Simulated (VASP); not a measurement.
# Ga2AsP (P-4m2) in VASP: further runs, part 3 of 3

VASP 6.6.1. Earlier steps stand in the parts before.

## Step 6: Single point, r2SCAN

This run uses another cell than the first one, of 21.46 Å³/atom.

POSCAR reads:

```
Ga2AsP
1.0
    3.9313280002      0.0000000000      0.0000000000
    0.0000000000      3.9313280002      0.0000000000
    0.0000000000      0.0000000000      5.5531814483
P Ga As
1 2 1
Direct
    0.0000000000      0.0000000000      0.0000000000
    0.0000000000      0.5000000000      0.7585251818
    0.5000000000      0.0000000000      0.2414748182
    0.5000000000      0.5000000000      0.5000000000
```

INCAR.step1 reads:

```
SYSTEM = Ga2AsP
ALGO     = Normal         ! electronic algorithm
EDIFF    = 1E-4           ! SCF threshold, eV
ENCUT    = 520            ! plane-wave cutoff, eV
GGA      = PE             ! functional
ISMEAR   = 0              ! smearing method
LASPH    = .TRUE.         ! aspherical terms in the spheres
LCHARG   = .FALSE.        ! write CHGCAR
LREAL    = .FALSE.        ! projectors in reciprocal space
LWAVE    = .TRUE.         ! write WAVECAR
NBANDS   = 26             ! bands
NELM     = 100            ! most SCF steps
PREC     = Accurate       ! precision mode
SIGMA    = 0.01           ! smearing width, eV
```

INCAR.step2 reads:

```
SYSTEM = Ga2AsP
ALGO     = Normal         ! electronic algorithm
EDIFF    = 1E-6           ! SCF threshold, eV
ENCUT    = 520            ! plane-wave cutoff, eV
ISIF     = 2              ! what is computed and relaxed
ISMEAR   = 0              ! smearing method
ISTART   = 1            
LASPH    = .TRUE.         ! aspherical terms in the spheres
LCHARG   = .FALSE.        ! write CHGCAR
LMIXTAU  = .TRUE.       
LREAL    = .FALSE.        ! projectors in reciprocal space
LWAVE    = .FALSE.        ! write WAVECAR
METAGGA  = R2SCAN         ! meta-GGA
NBANDS   = 26             ! bands
NELM     = 100            ! most SCF steps
PREC     = Accurate       ! precision mode
SIGMA    = 0.01           ! smearing width, eV
```

KPOINTS reads:

```
k-points
0
G
  6 6 6
  0 0 0
```

Potentials or basis: VASP PAW PBE potentials, release 64 (P, Ga_d, As).

Launch:

```
cat potpaw_PBE.64/P/POTCAR potpaw_PBE.64/Ga_d/POTCAR potpaw_PBE.64/As/POTCAR > POTCAR
cp INCAR.step1 INCAR
mpirun -np 1 vasp_std > vasp.out
cp INCAR.step2 INCAR
mpirun -np 1 vasp_std > vasp.out
```

OUTCAR:

```text
SYSTEM = Ga2AsP
   EDIFF = 1E-6
   ENCUT = 520
   ISIF = 2
   ISMEAR = 0
   ISTART = 1
   LASPH = .TRUE.
   LREAL = .FALSE.
   METAGGA = R2SCAN
   NELM = 100
   PREC = Accurate

 ion  position               nearest neighbor table
   1  0.000  0.000  0.000-   2 2.38   3 2.38   2 2.38   3 2.38
   2  0.000  0.500  0.759-   1 2.38   1 2.38   4 2.43   4 2.43
   3  0.500  0.000  0.241-   1 2.38   1 2.38   4 2.43   4 2.43
   4  0.500  0.500  0.500-   2 2.43   3 2.43   3 2.43   2 2.43

  LATTYP: Found a simple tetragonal cell.
 ALAT       =     3.9313280002
 C/A-ratio  =     1.4125459509

  Lattice vectors:

 A1 = (   3.9313280002,   0.0000000000,   0.0000000000)
 A2 = (   0.0000000000,   3.9313280002,   0.0000000000)
 A3 = (   0.0000000000,   0.0000000000,   5.5531814483)

Analysis of symmetry for initial positions (statically):
=====================================================================
 Subroutine PRICEL returns:
 Original cell was already a primitive cell.

 Routine SETGRP: Setting up the symmetry group for a
 simple tetragonal supercell.

 Subroutine GETGRP returns: Found  8 space group operations
 (whereof  8 operations were pure point group operations)
 out of a pool of 16 trial point group operations.

The static configuration has the point symmetry D_2d.

Analysis of symmetry for dynamics (positions and initial velocities):
=====================================================================
 Subroutine PRICEL returns:
 Original cell was already a primitive cell.

 Routine SETGRP: Setting up the symmetry group for a
 simple tetragonal supercell.

 Subroutine GETGRP returns: Found  8 space group operations
 (whereof  8 operations were pure point group operations)
[... 120 lines left out ...]
   EFERMI =   0.00;   METHOD = LEGACY
   ISMEAR =     0;   SIGMA  =   0.01  broadening in eV -4-tet -1-fermi 0-gaus
   EFERMI_NEDOS =   21; number of points for ismear=-14 and -15
   IALGO  =     38    algorithm
   IMIX   =      4    mixing-type and parameters
     AMIX     =   0.40;   BMIX     =  1.00
     AMIX_MAG =   1.60;   BMIX_MAG =  1.00
  volume/ion in A,a.u.               =      21.46       144.80
  Fermi-wavevector in a.u.,A,eV,Ry     =   1.225469  2.315800 20.432866  1.501773
  Thomas-Fermi vector in A             =   2.360505
   LORBIT       =      0    0 simple, 1 ext, 2 COOP (PROOUT), +10 PAW based schemes
   METAGGA = R2SCAN    functional components
   LHFCALC =     F    Hartree Fock is set to
   AEXX    =    0.0000 exact exchange contribution
   IVDW    =     0    specifies the selected vdW correction
   LEPSILON=     F    determine dielectric tensor
   LRPA    =     F    only Hartree local field effects (RPA)
 non-spin polarized calculation
 Gauss-broadening in eV      SIGMA  =   0.01
  energy-cutoff  :      520.00
  volume of cell :       85.83
 maximum number of plane-waves:      2348
 NGX is ok and might be reduce to    30
   NGX = 15   NGY = 15   NGZ = 21

 number of electron      35.9999977 magnetization

 Free energy of the ion-electron system (eV)
  ---------------------------------------------------
  ext. energy  EPLUGINS =         0.00000000
  ---------------------------------------------------
  free energy    TOTEN  =       -48.47693483 eV

  energy without entropy =      -48.47693483  energy(sigma->0) =      -48.47693483

 E-fermi :   4.1485     XC(G=0): -10.3867

 val. band max:        4.0539902330   @ k =   0.0000   0.0000   0.0000
 cond. band min:       5.6045627736   @ k =   0.0000   0.0000   0.0000
 fundamental gap:      1.5505725406
 Fermi energy:         4.1485417222

 k-point     1 :       0.0000    0.0000    0.0000
  band No.  band energies     occupation
      1     -11.2126      2.00000
      2     -11.0890      2.00000
      3     -11.0890      2.00000
      4     -11.0879      2.00000
      5     -11.0281      2.00000
      6     -11.0281      2.00000
[... 685 lines left out ...]
     25      12.5537      0.00000
     26      12.9244      0.00000

 [... further k-points ...]

------------------------ aborting loop because EDIFF is reached ----------------------------------------

  FORCE on cell =-STRESS in cart. coord.  units (eV):
  Direction    XX          YY          ZZ          XY          YZ          ZX
  --------------------------------------------------------------------------------------
  -------------------------------------------------------------------------------------
  Total        0.0138021      0.0138021      0.0248761      0.0000000      0.0000000      0.0000000
  in kB        0.2576538      0.2576538      0.4643784      0.0000000      0.0000000      0.0000000
  external PRESSURE =       0.3265620 kB  Pullay stress =       0.0000000 kB

 VOLUME and BASIS-vectors are now :
 -----------------------------------------------------------------------------
  energy-cutoff  :      520.00
  volume of cell :       85.83
      direct lattice vectors                 reciprocal lattice vectors
     3.931328000  0.000000000  0.000000000     0.254366972  0.000000000  0.000000000
     0.000000000  3.931328000  0.000000000     0.000000000  0.254366972  0.000000000
     0.000000000  0.000000000  5.553181448     0.000000000  0.000000000  0.180076954

 POSITION                                       TOTAL-FORCE (eV/Angst)
 -----------------------------------------------------------------------------------
      0.00000      0.00000      0.00000         0.000000      0.000000      0.000000
      0.00000      1.96566      4.21223        -0.000000      0.000000      0.024436
      1.96566      0.00000      1.34095         0.000000      0.000000     -0.024436
      1.96566      1.96566      2.77659         0.000000     -0.000000      0.000000
 -----------------------------------------------------------------------------------
    total drift:                                0.000000     -0.000000      0.000000

  FREE ENERGIE OF THE ION-ELECTRON SYSTEM (eV)
  ---------------------------------------------------
  free  energy   TOTEN  =       -48.4769348286 eV

  energy  without entropy=      -48.4769348286  energy(sigma->0) =      -48.47693483
```

OUTCAR.step1:

```text
SYSTEM = Ga2AsP
   EDIFF = 1E-4
   ENCUT = 520
   GGA = PE
   ISMEAR = 0
[... 926 lines left out ...]
      0.00000      0.00000      0.00000         0.000000      0.000000      0.000000
      0.00000      1.96566      4.21223         0.000000      0.000000      0.073307
      1.96566      0.00000      1.34095         0.000000      0.000000     -0.073307
      1.96566      1.96566      2.77659         0.000000     -0.000000      0.000000
 -----------------------------------------------------------------------------------
    total drift:                                0.000000      0.000000      0.000000

  FREE ENERGIE OF THE ION-ELECTRON SYSTEM (eV)
  ---------------------------------------------------
  free  energy   TOTEN  =       -17.3253612547 eV

  energy  without entropy=      -17.3253612547  energy(sigma->0) =      -17.32536125
```

It took 5.1 min on 1 thread of Intel Xeon 6975P-C (Granite Rapids), shared host; peak memory 0.24 GiB.

Results:

```yaml
Free_energy: -48.4769 eV
Pressure: 0.0 GPa
Largest_force: 0.024 eV/Å
Band_gap_on_the_k_mesh: 1.55 eV
```

Forces in eV/Å, atoms in the order of the input:
```
P    0.000  0.000  0.000
Ga   0.000  0.000  0.024
Ga   0.000  0.000 -0.024
As   0.000  0.000  0.000
```

Caveat: the PAW data sets were made with another functional, which shifts forces and pressure a little. A k mesh can miss the band edges.

## Step 7: The runs side by side

```csv
cell,k mesh,gap on the mesh (eV),pressure (GPa),largest force (eV/Å)
"a = 3.892, b = 3.892, c = 5.497 Å, 4 atoms",6 × 6 × 4,1.49,2.7,0.03
"a = 3.931, b = 3.931, c = 5.553 Å, 4 atoms",6 × 6 × 4,1.55,0.0,0.02
"a = 3.970, b = 3.970, c = 5.608 Å, 4 atoms",6 × 6 × 4,1.33,-2.2,0.01
"a = 4.008, b = 4.008, c = 5.662 Å, 4 atoms",6 × 6 × 4,1.10,-4.1,0.02
"a = 3.931, b = 3.931, c = 5.553 Å, 4 atoms",6 × 6 × 6,1.55,0.0,0.02
```

Alike in all rows: task single point; level r2SCAN; potentials or basis VASP PAW PBE potentials, release 64 (P, Ga_d, As); no spin polarisation; cutoff (eV) 520; smearing gaussian 0.01 eV.

Caveats: the PAW data sets were made with another functional, which shifts forces and pressure a little; the cell stands under tension (at least some runs).

Total energies depend on the potentials used, so only differences within one code and one set of settings carry meaning.
